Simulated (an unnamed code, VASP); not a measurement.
Two plane-wave programs on Ta4N3

```
Ta N
1.0
    -2.20320    2.20320    4.31061
     2.20320   -2.20320    4.31061
     2.20320    2.20320   -4.31061
Ta N
4 3
Direct
  0.00000 0.50000 0.50000
  0.26382 0.26382 0.00000
  0.50000 0.00000 0.50000
  0.73618 0.73618 0.00000
  0.75000 0.25000 0.50000
  0.00000 0.00000 0.00000
  0.25000 0.75000 0.50000
```

Alike in both runs: task single point; functional PBEsol; k mesh 6 × 6 × 6; occupations gaussian, width 0.1 eV; collinear spin.

|  | VASP | unnamed code |
| --- | --- | --- |
| version | VASP 6.6.1 | unnamed code |
| potentials or method | VASP PAW PBE potentials, release 64 (Ta_pv, N) | scalar-relativistic, plane waves, PAW |
| plane-wave cutoff (eV) | 520 | 420 |
| valence electrons in the cell | 59 | 67 |

|  | VASP | unnamed code | unnamed code less VASP |
| --- | --- | --- | --- |
| gap on the k mesh at the Fermi level (eV) | none | none | - |
| pressure (GPa) | -9.2 | -9.8 | -0.61 |
| traceless stress, the component that is largest in VASP (GPa) | 0.52 | 0.49 | -0.035 |
| rms of the force components (eV/Å) | 0.059 | 0.068 | +0.0090 |
| net moment per atom (μB) | 0.00 | 0.00 | 0.000 |

VASP's potentials were made for PBE, not for PBEsol. Atom by atom the forces differ by 0.009 eV/Å (rms over components). A gap of «none» marks a metal or a gap that the smearing closes. With one functional, cell and mesh, what is left measures potentials, basis and numerics. VASP's potentials hold 59 valence electrons a cell and the unnamed code's 67, so a difference there can come from the potentials and not from the codes. The unnamed code's warnings: seeded moment not kept.

Spin-orbit coupling is off throughout.

Cost of the runs:

- unnamed code: 27 s of wall time on 2 threads of an Intel Xeon at 2.5 GHz (Skylake/Cascade Lake), started by `dft run input.yaml --threads 2 --pin off --max-ram 5120MiB --backend cpu --events-out ev --progress --plain --runs-dir out`.

Each time is that of a single run on a host shared with other jobs, which can slow it. A time includes anything else that the run computed. The unnamed code was a development build.
